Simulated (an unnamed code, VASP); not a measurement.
## One calculation of SnSe2, two programs

```
Sn Se
1.0
     3.81100    0.00000    0.00000
    -1.90550    3.30042    0.00000
     0.00000    0.00000    6.13600
Sn Se
1 2
Direct
  0.00000 0.00000 0.00000
  0.66667 0.33333 0.75100
  0.33333 0.66667 0.24900
```

Alike in both runs: task relaxation of cell and atoms; functional RPBE; k mesh 8 × 8 × 5; occupations fermi-dirac, width 0.05 eV; no spin polarisation.

|  | VASP | unnamed code |
| --- | --- | --- |
| version | VASP 6.6.1 | unnamed code |
| potentials or method | VASP PAW PBE potentials, release 64 (Sn_d, Se) | unnamed-code PAW |
| plane-wave cutoff (eV) | 600 | 420 |
| valence electrons in the cell | 26 | 46 |

The unnamed code gave:

| Quantity | Value |
| --- | --- |
| relaxed volume (Å³/atom) | 35.91 |
| relaxed cell length with the largest relative difference (Å) | 8.117 |

**Question.** What did VASP give for the same quantities?

**Answer.** Relaxed volume (Å³/atom): 35.70; relaxed cell length with the largest relative difference (Å): 8.069.

VASP's potentials were made for PBE, not for RPBE. VASP's potentials hold 26 valence electrons a cell and the unnamed code's 46, so a difference there can come from the potentials and not from the codes.

Noted on VASP's run: the volume moved by over 15 %. Noted on the unnamed code's run: the volume moved by over 15 %; odd divisions of the mesh miss points on the zone boundary, where band edges often lie, so the gap on the mesh can be too wide; the plane-wave basis is chosen anew once the cell has moved, so the energies of steps on either side of that aren't comparable.

How long it took:

|  | VASP | unnamed code |
| --- | --- | --- |
| wall time | not given | 40 s |
| run on | 1 core | 2 threads |
| processor | Intel Xeon 6975P-C (Granite Rapids) | Arm Neoverse V1 |
| launch command | `mpirun -np 1 vasp_std > vasp.out` | `dft run input.yaml --threads 2 --pin off --max-ram 5120MiB --backend cpu --events-out ev --progress --plain --runs-dir out` |

Each run was timed once on a host shared with other jobs, which can slow it. The unnamed code's time covers its whole relaxation, of 15 steps. The unnamed code was a development build.
